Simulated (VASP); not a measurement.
# CoO (I4/mmm) in VASP: notebook

CoO is run at these levels: PBE; tasks: single point.

All numbers are computed with VASP 6.6.1; they aren't measurements. Logs are shortened: lines on timing, memory, paths and dates and some standing lists are left out, and cuts for length are marked.

## 1. The cell of the first run

Symmetry: I4/mmm, No. 139, tetragonal system. The conventional cell has a = 3.016 Å, b = 3.016 Å, c = 4.215 Å, α = 90.00°, β = 90.00°, γ = 90.00°. Within 2.8 Å of Co (site symmetry 4/mmm) lie 6 O at 2.11 to 2.13 Å. Within 2.8 Å of O (site symmetry 4/mmm) lie 6 Co at 2.11 to 2.13 Å.

## 2. Single point, PBE

Contents of INCAR:

```
PREC     = Accurate       # precision mode
ENCUT    = 520            # plane-wave cutoff, eV
EDIFF    = 1E-7           # SCF threshold, eV
ISMEAR   = -1             # smearing method
SIGMA    = 0.05           # smearing width, eV
LREAL    = F              # projectors in reciprocal space
LASPH    = T              # aspherical terms in the spheres
NELM     = 80             # most SCF steps
ALGO     = Normal         # electronic algorithm
ISIF     = 2              # what is computed and relaxed
LWAVE    = F              # write WAVECAR
LCHARG   = F              # write CHGCAR
GGA      = PE             # functional
NBANDS   = 14             # bands
```

Contents of KPOINTS:

```
Automatic mesh
0
Gamma
  12 12 12
```

Contents of POSCAR:

```
CoO
1.0
   -1.5080004400      1.5080004400      2.1072503600
    1.5080004400     -1.5080004400      2.1072503600
    1.5080004400      1.5080004400     -2.1072503600
Co O
1 1
Direct
    0.0000000000      0.0000000000      0.0000000000
    0.5000000000      0.5000000000      0.0000000000
```

Potentials or basis: VASP PAW PBE potentials, release 64 (Co, O).

The run is started by

```bash
$ cat potpaw_PBE.64/Co/POTCAR potpaw_PBE.64/O/POTCAR > POTCAR
$ mpirun -np 1 vasp_std > vasp.out
```

OUTCAR:

```text
PREC = Accurate
   ENCUT = 520
   EDIFF = 1E-7
   ISMEAR = -1
   LREAL = F
   LASPH = T
   NELM = 80
   ISIF = 2
   GGA = PE

 ion  position               nearest neighbor table
   1  0.000  0.000  0.000-   2 2.11   2 2.11   2 2.13   2 2.13   2 2.13   2 2.13
   2  0.500  0.500  0.000-   1 2.11   1 2.11   1 2.13   1 2.13   1 2.13   1 2.13

  LATTYP: Found a body centered tetragonal cell.
 ALAT       =     3.0160008800
 C/A-ratio  =     1.3973804676

  Lattice vectors:

 A1 = (  -1.5080004400,   1.5080004400,   2.1072503600)
 A2 = (   1.5080004400,  -1.5080004400,   2.1072503600)
 A3 = (   1.5080004400,   1.5080004400,  -2.1072503600)

Analysis of symmetry for initial positions (statically):
=====================================================================
 Subroutine PRICEL returns:
 Original cell was already a primitive cell.

 Routine SETGRP: Setting up the symmetry group for a
 body centered tetragonal supercell.

 Subroutine GETGRP returns: Found 16 space group operations
 (whereof 16 operations were pure point group operations)
 out of a pool of 16 trial point group operations.

The static configuration has the point symmetry D_4h.

Analysis of symmetry for dynamics (positions and initial velocities):
=====================================================================
 Subroutine PRICEL returns:
 Original cell was already a primitive cell.

 Routine SETGRP: Setting up the symmetry group for a
 body centered tetragonal supercell.

 Subroutine GETGRP returns: Found 16 space group operations
 (whereof 16 operations were pure point group operations)
 out of a pool of 16 trial point group operations.

The dynamic configuration has the point symmetry D_4h.

 Subroutine INISYM returns: Found 16 space group operations
 (whereof 16 operations are pure point group operations),
 and found     1 'primitive' translations

----------------------------------------------------------------------------------------

                                     Primitive cell

  volume of cell :      19.1681

  direct lattice vectors                    reciprocal lattice vectors
    -1.508000440  1.508000440  2.107250360     0.000000000  0.331564890  0.237276030
     1.508000440 -1.508000440  2.107250360     0.331564890  0.000000000  0.237276030
     1.508000440  1.508000440 -2.107250360     0.331564890  0.331564890  0.000000000

  length of vectors
     2.998105191  2.998105191  2.998105191     0.407719500  0.407719500  0.468903564

  position of ions in fractional coordinates (direct lattice)
     0.000000000  0.000000000  0.000000000
     0.500000000  0.500000000  0.000000000

  ion indices of the primitive-cell ions
   primitive index   ion index
                 1           1
                 2           2

----------------------------------------------------------------------------------------

 KPOINTS: Automatic mesh

Automatic generation of k-mesh.
 Grid dimensions read from file:
 generate k-points for:   12   12   12

 Generating k-lattice:

  Cartesian coordinates                     Fractional coordinates (reciprocal lattice)
     0.000000000  0.027630407  0.019773003     0.083333333  0.000000000  0.000000000
     0.027630407  0.000000000  0.019773003     0.000000000  0.083333333  0.000000000
     0.027630407  0.027630407  0.000000000     0.000000000  0.000000000  0.083333333

  Length of vectors
     0.033976625  0.033976625  0.039075297

  Shift w.r.t. Gamma in fractional coordinates (k-lattice)
     0.000000000  0.000000000  0.000000000

 Subroutine IBZKPT returns following result:
 ===========================================

 Found    163 irreducible k-points:

 Following reciprocal coordinates:
            Coordinates               Weight
  0.000000  0.000000  0.000000      1.000000
  0.083333 -0.000000  0.000000      8.000000
  0.166667 -0.000000  0.000000      8.000000
  0.250000  0.000000  0.000000      8.000000
  0.333333 -0.000000  0.000000      8.000000
  0.416667 -0.000000  0.000000      8.000000
[... 16 lines left out ...]
  0.500000  0.166667  0.000000     16.000000
 -0.416667  0.166667  0.000000     16.000000
 [... further k-points ...]
   k-points           NKPTS =    163   k-points in BZ     NKDIM =    163   number of bands    NBANDS=     14
   number of dos      NEDOS =    301   number of ions     NIONS =      2
   total plane-waves  NPLWV =  13824
   dimension x,y,z NGX =    24 NGY =   24 NGZ =   24
   dimension x,y,z NGXF=    48 NGYF=   48 NGZF=   48
   ions per type =               1   1
   NGX,Y,Z   is equivalent  to a cutoff of  13.31, 13.31, 13.31 a.u.
   NGXF,Y,Z  is equivalent  to a cutoff of  26.62, 26.62, 26.62 a.u.
 SYSTEM =  unknown system
   PREC   = accura    normal or accurate (medium, high low for compatibility)
   ISTART =      0    job   : 0-new  1-cont  2-samecut
   ICHARG =      2    charge: 1-file 2-atom 10-const
   ISPIN  =      1    spin polarized calculation?
   LNONCOLLINEAR =      F non collinear calculations
   LSORBIT =      F    spin-orbit coupling
   LASPH  =      T    aspherical Exc in radial PAW
   ENCUT  =  520.0 eV  38.22 Ry    6.18 a.u.   5.57  5.57  5.57*2*pi/ulx,y,z
   NELM   =     80;   NELMIN=  2; NELMDL= -5     # of ELM steps
   EDIFF  = 0.1E-06   stopping-criterion for ELM
   LREAL  =      F    real-space projection
   EDIFFG = 0.1E-05   stopping-criterion for IOM
   NSW    =      0    number of steps for IOM
   IBRION =     -1    ionic relax: 0-MD 1-quasi-New 2-CG
   NFREE  =      0    steps in history (QN), initial steepest desc. (CG)
   ISIF   =      2    stress and relaxation
   ISYM   =      2    0-nonsym 1-usesym 2-fastsym
   POTIM  = 0.5000    time-step for ionic-motion
   TEBEG  =    0.0;   TEEND  =   0.0 temperature during run
   PSTRESS=    0.0 pullay stress
   NELECT =      15.0000    total number of electrons
   NUPDOWN=      -1.0000    fix difference up-down
   EMIN   =  10.00;   EMAX   =-10.00  energy-range for DOS
   EFERMI =   0.00;   METHOD = LEGACY
   ISMEAR =    -1;   SIGMA  =   0.05  broadening in eV -4-tet -1-fermi 0-gaus
   EFERMI_NEDOS =   21; number of points for ismear=-14 and -15
   IALGO  =     38    algorithm
   IMIX   =      4    mixing-type and parameters
     AMIX     =   0.40;   BMIX     =  1.00
     AMIX_MAG =   1.60;   BMIX_MAG =  1.00
  volume/ion in A,a.u.               =       9.58        64.68
  Fermi-wavevector in a.u.,A,eV,Ry     =   1.508617  2.850872 30.965828  2.275924
  Thomas-Fermi vector in A             =   2.619047
   LORBIT       =      0    0 simple, 1 ext, 2 COOP (PROOUT), +10 PAW based schemes
   GGA     = PE    functional components
   LHFCALC =     F    Hartree Fock is set to
   AEXX    =    0.0000 exact exchange contribution
   IVDW    =     0    specifies the selected vdW correction
   LEPSILON=     F    determine dielectric tensor
   LRPA    =     F    only Hartree local field effects (RPA)
 non-spin polarized calculation
  energy-cutoff  :      520.00
  volume of cell :       19.17
 maximum number of plane-waves:       533
 NGX is ok and might be reduce to    24
   NGX = 11   NGY = 11   NGZ = 11

 number of electron      15.0000006 magnetization

 Free energy of the ion-electron system (eV)
  ---------------------------------------------------
  ext. energy  EPLUGINS =         0.00000000
  ---------------------------------------------------
  free energy    TOTEN  =       -12.60759649 eV

  energy without entropy =      -12.57872006  energy(sigma->0) =      -12.59315828

 E-fermi :   7.8233     XC(G=0): -12.4658

 val. band max:        7.8203936991   @ k =   0.4167   0.4167   0.0833
 cond. band min:       7.8263299941   @ k =  -0.1667   0.2500   0.1667
 fundamental gap:      0.0059362950
 Fermi energy:         7.8233328138

 k-point     1 :       0.0000    0.0000    0.0000
  band No.  band energies     occupation
      1     -12.5512      2.00000
      2       4.4658      2.00000
      3       4.5054      2.00000
      4       4.5054      2.00000
      5       6.4188      2.00000
      6       6.4188      2.00000
      7       6.4861      2.00000
      8       6.8152      2.00000
      9       6.8155      2.00000
     10       9.2067      0.00000
     11      24.9241      0.00000
     12      26.5582      0.00000
     13      26.5582      0.00000
     14      26.5719      0.00000

 k-point     2 :       0.0833   -0.0000    0.0000
  band No.  band energies     occupation
      1     -12.4815      2.00000
      2       3.9644      2.00000
      3       4.2267      2.00000
      4       4.2521      2.00000
      5       6.4943      2.00000
      6       6.5146      2.00000
      7       6.5744      2.00000
      8       7.0805      2.00000
      9       7.0896      2.00000
     10       9.6618      0.00000
     11      23.6611      0.00000
     12      26.2975      0.00000
     13      26.3575      0.00000
     14      27.1310      0.00000

 k-point     3 :       0.1667   -0.0000    0.0000
  band No.  band energies     occupation
      1     -12.2848      2.00000
      2       2.8811      2.00000
      3       3.7116      2.00000
      4       3.7390      2.00000
      5       6.6599      2.00000
      6       6.6818      2.00000
      7       6.7564      2.00000
      8       7.6722      1.90724
      9       7.6965      1.85328
     10      10.6859      0.00000
     11      21.7129      0.00000
     12      25.3311      0.00000
     13      25.5113      0.00000
     14      27.5904      0.00000

 k-point     4 :       0.2500    0.0000    0.0000
  band No.  band energies     occupation
      1     -12.0000      2.00000
      2       1.7333      2.00000
      3       3.1964      2.00000
      4       3.2255      2.00000
      5       6.8792      2.00000
      6       6.8933      2.00000
      7       6.9873      2.00000
      8       8.3150      0.00011
      9       8.3565      0.00005
     10      11.8002      0.00000
     11      19.9017      0.00000
     12      23.9928      0.00000
     13      24.2388      0.00000
     14      27.9559      0.00000

 k-point     5 :       0.3333   -0.0000    0.0000
  band No.  band energies     occupation
      1     -11.6931      2.00000
      2       0.7512      2.00000
      3       2.7858      2.00000
      4       2.8163      2.00000
      5       7.1045      2.00000
      6       7.1083      2.00000
      7       7.2631      1.99997
      8       8.8683      0.00000
      9       8.9271      0.00000
     10      12.6813      0.00000
     11      18.5190      0.00000
[... 276 lines left out ...]
 k-point    22 :       0.4167    0.1667    0.0000
  band No.  band energies     occupation
      1     -11.3241      2.00000
      2       0.2785      2.00000
      3       2.2286      2.00000
      4       2.5027      2.00000
      5       7.1903      1.99999
      6       7.3180      1.99992
      7       7.5459      1.99224
      8       8.5871      0.00000
      9       9.2610      0.00000
     10      14.6575      0.00000
     11      17.3105      0.00000
     12      19.9430      0.00000
     13      22.4941      0.00000
     14      29.8020      0.00000

 k-point    23 :       0.5000    0.1667    0.0000
  band No.  band energies     occupation
      1     -11.3567      2.00000
      2       0.3546      2.00000
      3       2.2456      2.00000
      4       2.6256      2.00000
      5       6.9508      2.00000
      6       7.3990      1.99959
      7       7.5909      1.98103
      8       8.7799      0.00000
      9       8.9018      0.00000
     10      14.5465      0.00000
     11      17.4096      0.00000
     12      20.1343      0.00000
     13      22.5704      0.00000
     14      28.5819      0.00000

 k-point    24 :      -0.4167    0.1667    0.0000
  band No.  band energies     occupation
      1     -11.5247      2.00000
      2       0.7069      2.00000
      3       2.4918      2.00000
      4       2.8895      2.00000
      5       6.6386      2.00000
      6       7.3679      1.99978
      7       7.5454      1.99232
      8       8.3942      0.00002
      9       8.7498      0.00000
     10      14.0132      0.00000
     11      18.1804      0.00000
     12      20.5884      0.00000
     13      22.9984      0.00000
     14      27.4298      0.00000

 [... further k-points ...]

------------------------ aborting loop because EDIFF is reached ----------------------------------------

  FORCE on cell =-STRESS in cart. coord.  units (eV):
  Direction    XX          YY          ZZ          XY          YZ          ZX
  --------------------------------------------------------------------------------------
  -------------------------------------------------------------------------------------
  Total       -2.2232782     -2.2232782     -2.1345949      0.0000000      0.0000000      0.0000000
  in kB     -185.8340692   -185.8340692   -178.4214152      0.0000000      0.0000000      0.0000000
  external PRESSURE =    -183.3631845 kB  Pullay stress =       0.0000000 kB

 VOLUME and BASIS-vectors are now :
 -----------------------------------------------------------------------------
  energy-cutoff  :      520.00
  volume of cell :       19.17
      direct lattice vectors                 reciprocal lattice vectors
    -1.508000440  1.508000440  2.107250360     0.000000000  0.331564890  0.237276030
     1.508000440 -1.508000440  2.107250360     0.331564890  0.000000000  0.237276030
     1.508000440  1.508000440 -2.107250360     0.331564890  0.331564890  0.000000000

 POSITION                                       TOTAL-FORCE (eV/Angst)
 -----------------------------------------------------------------------------------
      0.00000      0.00000      0.00000        -0.000000     -0.000000     -0.000000
      0.00000      0.00000      2.10725         0.000000      0.000000      0.000000
 -----------------------------------------------------------------------------------
    total drift:                               -0.000000      0.000000     -0.000000

  FREE ENERGIE OF THE ION-ELECTRON SYSTEM (eV)
  ---------------------------------------------------
  free  energy   TOTEN  =       -12.6075964948 eV

  energy  without entropy=      -12.5787200600  energy(sigma->0) =      -12.59315828
```

Wall time 28 s (1 thread of Intel Xeon Platinum 8259CL at 2.50GHz (Skylake/Cascade Lake), shared host); peak memory 0.17 GiB.

Results:

* Free energy: -12.6076 eV
* Pressure: -18.3 GPa
* Band gap on the k mesh: zero (an odd number of electrons rules out a gap without spin polarisation)

Stress tensor (GPa, compression positive):
```
-18.58   0.00   0.00
  0.00 -18.58   0.00
  0.00   0.00 -17.84
```

Caveat: the cell stands under tension; an odd number of electrons without spin polarisation forces a metal; a magnetic or distorted state may lie lower; the run has no spin polarisation; semilocal functionals often make such compounds metallic where correlation or magnetic order opens a gap, which also shifts bond lengths.

[end of part 1 of 2]
